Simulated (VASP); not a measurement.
# BAs in VASP: single point with PBE

Aim: the single point of BAs with PBE.

Everything below comes from runs of VASP 6.6.1. Logs are shortened: lines on timing, memory, paths and dates and some standing lists are left out, and cuts for length are marked.

## Step 1: The cell of the first run

The cell holds a slab with vacuum, 2 atoms: a = 3.372 Å, b = 3.372 Å, c = 21.060 Å, α = 90.00°, β = 90.00°, γ = 120.00°.

## Step 2: Single point, PBE, non-collinear spin, zero start, spin-orbit coupling

Input file INCAR:

```
  ALGO = Normal
  DIPOL = 0.5 0.5 0.644
  EDIFF = 1E-6
  ENCUT = 420
  GGA = PE
  GGA_COMPAT = False
  IDIPOL = 3
  ISIF = 2
  ISMEAR = 0
  LASPH = True
  LCHARG = True
  LDIPOL = True
  LNONCOLLINEAR = True
  LORBIT = 11
  LORBMOM = True
  LREAL = False
  LSORBIT = True
  LVACPOTAV = True
  LVHAR = True
  LWAVE = False
  MAGMOM = 0 0 0 0 0 0
  NBANDS = 20
  NELM = 200
  NELMDL = -8
  PREC = Accurate
  SIGMA = 0.04
```

Input file KPOINTS:

```
k-points
0
Gamma
  12 12 1
```

Input file POSCAR:

```
BAs
1.0
    3.3719663550      0.0000000000      0.0000000000
   -1.6859831775      2.9202085242      0.0000000000
    0.0000000000      0.0000000000     21.0600000000
B As
1 1
Direct
    0.3333333333      0.6666666667      0.6451320145
    0.0000000000      0.0000000000      0.6436362220
```

Potentials or basis: VASP PAW PBE potentials, release 64 (B, As).

Started as:

```
> cat potpaw_PBE.64/B/POTCAR potpaw_PBE.64/As/POTCAR > POTCAR
> mpirun -np 1 vasp_ncl > vasp.out
```

OUTCAR:

```text
EDIFF = 1E-6
   ENCUT = 420
   GGA = PE
   ISIF = 2
   ISMEAR = 0
   LASPH = True
   LNONCOLLINEAR = True
   LORBIT = 11
   LREAL = False
   LSORBIT = True
   NELM = 200
   NELMDL = -8
   PREC = Accurate

 ion  position               nearest neighbor table
   1  0.333  0.667  0.645-   2 1.95   2 1.95   2 1.95
   2  0.000  0.000  0.644-   1 1.95   1 1.95   1 1.95

  LATTYP: Found a hexagonal cell.
 ALAT       =     3.3719663550
 C/A-ratio  =     6.2456139186

  Lattice vectors:

 A1 = (   3.3719663550,   0.0000000000,   0.0000000000)
 A2 = (  -1.6859831775,   2.9202085242,   0.0000000000)
 A3 = (   0.0000000000,   0.0000000000,  21.0600000000)

Analysis of symmetry for initial positions (statically):
=====================================================================
 Subroutine PRICEL returns:
 Original cell was already a primitive cell.

 Routine SETGRP: Setting up the symmetry group for a
 hexagonal supercell.

 Subroutine GETGRP returns: Found  6 space group operations
 (whereof  6 operations were pure point group operations)
 out of a pool of 24 trial point group operations.

The static configuration has the point symmetry C_3v.

Analysis of symmetry for dynamics (positions and initial velocities):
=====================================================================
 Subroutine PRICEL returns:
 Original cell was already a primitive cell.

 Routine SETGRP: Setting up the symmetry group for a
 hexagonal supercell.

 Subroutine GETGRP returns: Found  6 space group operations
 (whereof  6 operations were pure point group operations)
 out of a pool of 24 trial point group operations.

The dynamic configuration has the point symmetry C_3v.

Analysis of structural, dynamic, and magnetic symmetry:
=====================================================================
 Subroutine PRICEL returns:
 Original cell was already a primitive cell.

 Routine SETGRP: Setting up the symmetry group for a
 hexagonal supercell.

 Subroutine GETGRP returns: Found  6 space group operations
 (whereof  6 operations were pure point group operations)
 out of a pool of 24 trial point group operations.

The overall configuration has the point symmetry C_3v.

 Subroutine INISYM returns: Found  6 space group operations
 (whereof  6 operations are pure point group operations),
 and found     1 'primitive' translations

----------------------------------------------------------------------------------------

                                     Primitive cell

  volume of cell :     207.3746

  direct lattice vectors                    reciprocal lattice vectors
     3.371966355  0.000000000  0.000000000     0.296562864  0.171220649  0.000000000
    -1.685983178  2.920208524  0.000000000     0.000000000  0.342441299  0.000000000
     0.000000000  0.000000000 21.060000000     0.000000000  0.000000000  0.047483381

  length of vectors
     3.371966355  3.371966355 21.060000000     0.342441299  0.342441299  0.047483381

  position of ions in fractional coordinates (direct lattice)
     0.333333333  0.666666667  0.645132014
     0.000000000  0.000000000  0.643636222

  ion indices of the primitive-cell ions
   primitive index   ion index
                 1           1
                 2           2

----------------------------------------------------------------------------------------

 KPOINTS: k-points

Automatic generation of k-mesh.
 Grid dimensions read from file:
 generate k-points for:   12   12    1

 Generating k-lattice:

  Cartesian coordinates                     Fractional coordinates (reciprocal lattice)
     0.024713572  0.014268387  0.000000000     0.083333333  0.000000000  0.000000000
     0.000000000  0.028536775  0.000000000     0.000000000  0.083333333  0.000000000
     0.000000000  0.000000000  0.047483381     0.000000000  0.000000000  1.000000000

  Length of vectors
[... 99 lines left out ...]

 dipolmoment           0.000000      0.000000      0.001442 electrons x Angstroem

 Free energy of the ion-electron system (eV)
  ---------------------------------------------------
  ext. energy  EPLUGINS =         0.00000000
  ---------------------------------------------------
  free energy    TOTEN  =       -10.65018121 eV

  energy without entropy =      -10.65018121  energy(sigma->0) =      -10.65018121

 E-fermi :  -3.2417     XC(G=0):  -2.0697

 val. band max:       -3.4843390428   @ k =   0.3333   0.3333   0.0000
 cond. band min:      -2.7433950228   @ k =   0.3333   0.3333   0.0000
 fundamental gap:      0.7409440200
 Fermi energy:        -3.2417009201

 k-point     1 :       0.0000    0.0000    0.0000
  band No.  band energies     occupation
      1     -17.3532      1.00000
      2     -17.3532      1.00000
      3      -7.4557      1.00000
      4      -7.4557      1.00000
      5      -5.0722      1.00000
      6      -5.0722      1.00000
[... 541 lines left out ...]
     19       3.8073      0.00000
     20       3.8354      0.00000

 [... further k-points ...]

------------------------ aborting loop because EDIFF is reached ----------------------------------------

  FORCE on cell =-STRESS in cart. coord.  units (eV):
  Direction    XX          YY          ZZ          XY          YZ          ZX
  --------------------------------------------------------------------------------------
  -------------------------------------------------------------------------------------
  Total        0.5607160      0.5607160     -0.0070538      0.0000000     -0.0000000     -0.0000000
  in kB        4.3320963      4.3320963     -0.0544978      0.0000000     -0.0000000     -0.0000000
  external PRESSURE =       2.8698983 kB  Pullay stress =       0.0000000 kB

 VOLUME and BASIS-vectors are now :
 -----------------------------------------------------------------------------
  energy-cutoff  :      420.00
  volume of cell :      207.37
      direct lattice vectors                 reciprocal lattice vectors
     3.371966355  0.000000000  0.000000000     0.296562864  0.171220649  0.000000000
    -1.685983178  2.920208524  0.000000000     0.000000000  0.342441299  0.000000000
     0.000000000  0.000000000 21.060000000     0.000000000  0.000000000  0.047483381

 POSITION                                       TOTAL-FORCE (eV/Angst)
 -----------------------------------------------------------------------------------
     -0.00000      1.94681     13.58648         0.000000     -0.000000     -0.034998
      0.00000      0.00000     13.55498        -0.000000      0.000000      0.034998
 -----------------------------------------------------------------------------------
    total drift:                               -0.000000      0.000000     -0.000085

  FREE ENERGIE OF THE ION-ELECTRON SYSTEM (eV)
  ---------------------------------------------------
  free  energy   TOTEN  =       -10.6501812115 eV

  energy  without entropy=      -10.6501812115  energy(sigma->0) =      -10.65018121

 vacuum level on the upper side and lower side of the slab         1.414         1.388

 orbital moment (x)

 # of ion     p       d       tot
 ----------------------------------------
  1         0.000   0.000   0.000
  2         0.000  -0.000  -0.000
 ----------------------------------------
            0.000  -0.000  -0.000

 orbital moment (y)

 # of ion     p       d       tot
 ----------------------------------------
  1        -0.000   0.000  -0.000
  2        -0.000   0.000   0.000
 ----------------------------------------
           -0.000   0.000   0.000

 orbital moment (z)

 # of ion     p       d       tot
 ----------------------------------------
  1        -0.000   0.000  -0.000
  2        -0.000   0.000  -0.000
 ----------------------------------------
           -0.000   0.000  -0.000

 Spin-Orbit-Coupling matrix elements

 Ion:    1  E_soc:     -0.0000276
 l=   1
     0.0000000    -0.0000061    -0.0000016
    -0.0000061     0.0000000    -0.0000061
    -0.0000016    -0.0000061     0.0000000
 l=   2
     0.0000000     0.0000000     0.0000000     0.0000000     0.0000000
     0.0000000     0.0000000     0.0000000     0.0000000     0.0000000
     0.0000000     0.0000000     0.0000000     0.0000000     0.0000000
     0.0000000     0.0000000     0.0000000     0.0000000     0.0000000
     0.0000000     0.0000000     0.0000000     0.0000000     0.0000000
 l=   3
     0.0000000     0.0000000     0.0000000     0.0000000     0.0000000     0.0000000     0.0000000
     0.0000000     0.0000000     0.0000000     0.0000000     0.0000000     0.0000000     0.0000000
     0.0000000     0.0000000     0.0000000     0.0000000     0.0000000     0.0000000     0.0000000
     0.0000000     0.0000000     0.0000000     0.0000000     0.0000000     0.0000000     0.0000000
     0.0000000     0.0000000     0.0000000     0.0000000     0.0000000     0.0000000     0.0000000
     0.0000000     0.0000000     0.0000000     0.0000000     0.0000000     0.0000000     0.0000000
     0.0000000     0.0000000     0.0000000     0.0000000     0.0000000     0.0000000     0.0000000

 Ion:    2  E_soc:     -0.0215613
 l=   1
     0.0000000    -0.0036991    -0.0033118
    -0.0036991     0.0000000    -0.0036991
    -0.0033118    -0.0036991     0.0000000
 l=   2
     0.0000000    -0.0000059     0.0000000    -0.0000059    -0.0000374
    -0.0000059     0.0000000    -0.0000041    -0.0000013    -0.0000059
     0.0000000    -0.0000041     0.0000000    -0.0000041     0.0000000
    -0.0000059    -0.0000013    -0.0000041     0.0000000    -0.0000059
    -0.0000374    -0.0000059     0.0000000    -0.0000059     0.0000000
 l=   3
     0.0000000     0.0000000     0.0000000     0.0000000     0.0000000     0.0000000     0.0000000
     0.0000000     0.0000000     0.0000000     0.0000000     0.0000000     0.0000000     0.0000000
     0.0000000     0.0000000     0.0000000     0.0000000     0.0000000     0.0000000     0.0000000
     0.0000000     0.0000000     0.0000000     0.0000000     0.0000000     0.0000000     0.0000000
     0.0000000     0.0000000     0.0000000     0.0000000     0.0000000     0.0000000     0.0000000
     0.0000000     0.0000000     0.0000000     0.0000000     0.0000000     0.0000000     0.0000000
     0.0000000     0.0000000     0.0000000     0.0000000     0.0000000     0.0000000     0.0000000

 total charge

# of ion       s       p       d       tot
------------------------------------------
    1        0.684   1.165   0.000   1.849
    2        1.167   1.717   0.072   2.956
--------------------------------------------------
tot          1.851   2.882   0.072   4.805

 magnetization (x)

# of ion       s       p       d       tot
------------------------------------------
    1        0.000  -0.000   0.000  -0.000
    2        0.000   0.000  -0.000  -0.000
--------------------------------------------------
tot          0.000  -0.000  -0.000  -0.000

 magnetization (y)

# of ion       s       p       d       tot
------------------------------------------
    1        0.000  -0.000   0.000  -0.000
    2        0.000   0.000   0.000   0.000
--------------------------------------------------
tot          0.000  -0.000   0.000  -0.000

 magnetization (z)

# of ion       s       p       d       tot
------------------------------------------
    1        0.000   0.000   0.000   0.000
    2        0.000   0.000   0.000   0.000
--------------------------------------------------
tot          0.000   0.000   0.000   0.000
```

Wall time 12 min (1 thread of Intel Xeon 8259CL, shared host); peak memory 0.69 GiB.

What came out:

| Property | Result |
| --- | --- |
| Free energy | -10.6502 eV |
| Largest force | 0.035 eV/Å |
| Net moment | 0.00 μB per cell |
| Valence electrons inside the program's atomic spheres | B 1.85; As 2.96 |

Forces on the atoms (eV/Å):
```
B    0.000  0.000 -0.035
As   0.000  0.000  0.035
```

Moments on the atoms (μB; x, y, z):
```
B   0.00 0.00 0.00
As  0.00 0.00 0.00
```
